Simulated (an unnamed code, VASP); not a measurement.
# MgS in VASP and in the unnamed code

```
Mg S
1.0
     6.61503    0.00000    0.00000
     0.00000    6.61503    0.00000
     0.00000    0.00000    6.61503
Mg S
8 8
Direct
  0.85300 0.64700 0.35300
  0.14700 0.35300 0.64700
  0.35300 0.64700 0.14700
  0.85300 0.85300 0.85300
  0.64700 0.14700 0.35300
  0.64700 0.35300 0.85300
  0.14700 0.14700 0.14700
  0.35300 0.85300 0.64700
  0.14700 0.85300 0.35300
  0.64700 0.64700 0.64700
  0.85300 0.35300 0.14700
  0.35300 0.14700 0.85300
  0.64700 0.85300 0.14700
  0.85300 0.14700 0.64700
  0.35300 0.35300 0.35300
  0.14700 0.64700 0.85300
```

Alike in both runs: task relaxation of cell and atoms; functional PBE; k mesh 4 × 4 × 4; occupations gaussian, width 0.1 eV; no spin polarisation.

```csv
,VASP,unnamed code
version,VASP 6.6.1,unnamed code
potentials or method,"VASP PAW PBE potentials, release 64 (Mg, S), cutoff 600 eV","scalar-relativistic, plane waves, PAW"
valence electrons in the cell,64,128
```

VASP gave:

- gap on the k mesh at the Fermi level, each at its own relaxed structure (eV): 2.47
- relaxed volume (Å³/atom): 21.26
- relaxed length of the cell vector where the two differ most in proportion (Å): 6.981

**Question.** Estimate the unnamed code's values.

**Answer.** gap on the k mesh at the Fermi level, each at its own relaxed structure (eV): 2.47; relaxed volume (Å³/atom): 21.27; relaxed length of the cell vector where the two differ most in proportion (Å): 6.982.

VASP's potentials hold 64 valence electrons a cell and the unnamed code's 128, so a difference there can come from the potentials and not from the codes.

Noted on VASP's run: the volume moved by over 15 %.

Run times:

|  | VASP | unnamed code |
| --- | --- | --- |
| wall time | not given | 108 s |
| run on | 1 core | 1 thread |
| processor | Intel Xeon 8259CL | Intel Xeon at 2.7 GHz |
| launch command | `mpirun -np 1 vasp_std > vasp.out` | `dft run input.yaml --threads 1 --pin off --max-ram 2560MiB --backend cpu --events-out ev --progress --plain --runs-dir out` |

Each run was timed once on a host shared with other jobs, which can slow it. The unnamed code's time covers its whole relaxation, of 5 steps. The unnamed code was a development build. These times show the scale of the cost.
